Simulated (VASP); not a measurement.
The system is Si6As.

```xyz
7
Lattice="-3.3722 3.3722 3.3722 3.3722 -3.3722 3.3722 3.3722 3.3722 -3.3722" Properties=species:S:1:pos:R:3 pbc="T T T"
Si    1.9653    0.0000    0.0000
Si    4.7792    0.0000    0.0000
Si    0.0000    1.9653    0.0000
Si    0.0000    4.7792    0.0000
Si    0.0000    0.0000    1.9653
Si    0.0000    0.0000    4.7792
As    0.0000    0.0000    0.0000
```

The cell was generated, and may not be a known phase.

```yaml
Program: VASP 6.6.1
Task: relaxation of cell and atoms
Functional: PBE
Potentials_or_basis: VASP PAW PBE potentials, release 64 (Si, As)
Cutoff: 500 eV
k_mesh: 4 × 4 × 4
Occupations: gaussian, width 0.2 eV
Spin: no spin polarisation
```

At the start: pressure 34.2 GPa; volume 21.91 Å³/atom.

Problem. How do energy, volume and symmetry change on relaxing?

Solution. Over 15 steps the energy falls by 1338.0 meV/atom and the volume is 25.69 Å³/atom (+17.2 %); space group Im-3m (No. 229, to 0.1 Å) before and after.

Step by step:
| step | energy change (eV) | largest force (eV/Å) | pressure (GPa) | volume (Å³) |
| --- | --- | --- | --- | --- |
| 1 | 0.0000 | 9.3404 | 34.25 | 153.39 |
| 2 | -7.1160 | 0.1300 | -5.32 | 282.65 |
| 3 | -8.6915 | 0.6753 | -3.25 | 212.23 |
| 4 | -8.7052 | 0.6660 | -3.07 | 210.76 |
| 5 | -8.7077 | 0.7855 | -1.74 | 201.96 |
| 6 | -8.7194 | 0.7141 | -2.35 | 205.50 |
| 7 | -8.7178 | 0.7327 | -2.16 | 204.35 |
| 8 | -8.9698 | 0.7999 | -1.30 | 194.68 |
| 9 | -9.2527 | 0.6372 | 2.83 | 167.48 |
| 10 | -9.2557 | 0.7177 | -0.53 | 181.66 |
| 11 | -9.3431 | 0.2889 | 0.56 | 174.48 |
| 12 | -9.3442 | 0.1825 | 0.83 | 173.38 |
| 13 | -9.3567 | 0.1853 | 0.68 | 176.06 |
| 14 | -9.3574 | 0.1128 | 0.70 | 175.54 |
| 15 | -9.3663 | 0.0224 | -0.04 | 179.80 |

Final structure:
```
Si As
1.0
    -3.55560    3.55560    3.55560
     3.55560   -3.55560    3.55560
     3.55560    3.55560   -3.55560
Si As
6 1
Direct
  0.00000 0.34404 0.34404
  0.00000 0.65596 0.65596
  0.34404 0.00000 0.34404
  0.65596 0.00000 0.65596
  0.34404 0.34404 0.00000
  0.65596 0.65596 0.00000
  0.00000 0.00000 0.00000
```

Caveat: the volume moved by over 15 % at a fixed basis, so the end points are rough; the highest band is partly filled, so the run has too few bands.

Time and hardware: the PBE cell relaxation behind this (7 atoms in its input) took 7.1 min on one MPI rank of Intel Xeon (Emerald Rapids). Launch command: `mpirun -np 1 vasp_std > vasp.out`. The host was shared with other jobs, which can slow a run.
